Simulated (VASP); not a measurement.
Runs of VASP 6.6.1 on Hg. The structure is that of space group P6_3/mmc (No. 194), or close to it. The cells are those of the table. 

| task | cell | k mesh | cutoff (eV) | gap on the mesh (eV) | pressure (GPa) |
| --- | --- | --- | --- | --- | --- |
| single point | a = 6.094, b = 6.094, c = 9.366 Å, angles 90.0, 90.0, 120.0°, 2 atoms | 7 × 7 × 4 | 520 | 4.78 | 0.0 |
| single point | a = 6.094, b = 6.094, c = 9.366 Å, angles 90.0, 90.0, 120.0°, 2 atoms | 10 × 10 × 6 | 520 | 4.78 | 0.0 |
| relaxation of cell and atoms | relaxed from a = 3.195, b = 3.195, c = 5.218 Å, angles 90.0, 90.0, 120.0°, 2 atoms | 11 × 11 × 6 | 600 | (a) | 0.0 |
| single point | a = 6.012, b = 6.012, c = 9.239 Å, angles 90.0, 90.0, 120.0°, 2 atoms | 7 × 7 × 4 | 520 | 4.74 | 0.0 |
| single point | a = 6.094, b = 6.094, c = 9.366 Å, angles 90.0, 90.0, 120.0°, 2 atoms | 11 × 11 × 6 | 520 | 4.78 | 0.0 |

Alike in all rows: level BLYP; potentials or basis VASP PAW PBE potentials, release 64 (Hg); no spin polarisation; smearing fermi-dirac 0.1 eV.

Question: Fill in the values left out.

Answer: (a) 2.42.

Caveats: the PAW data sets were made with another functional, which shifts forces and pressure a little; spin-orbit coupling is left out, which moves the levels of the heavy elements; the nearest neighbours stand farther apart than a usual bond (at least some runs).

A k mesh can miss the band edges, and the runs leave out spin-orbit coupling on Hg.

Wall-clock times with 2 atoms in the input: BLYP single point (4 runs), 2.3 to 5.2 min each; BLYP cell relaxation, 5.9 min. They ran on one MPI rank of Intel Xeon Platinum 8488C (Sapphire Rapids). Launch command: `mpirun -np 1 vasp_std > vasp.out`. Each time covers all that its run computed. The hosts were shared, so the times are rough.
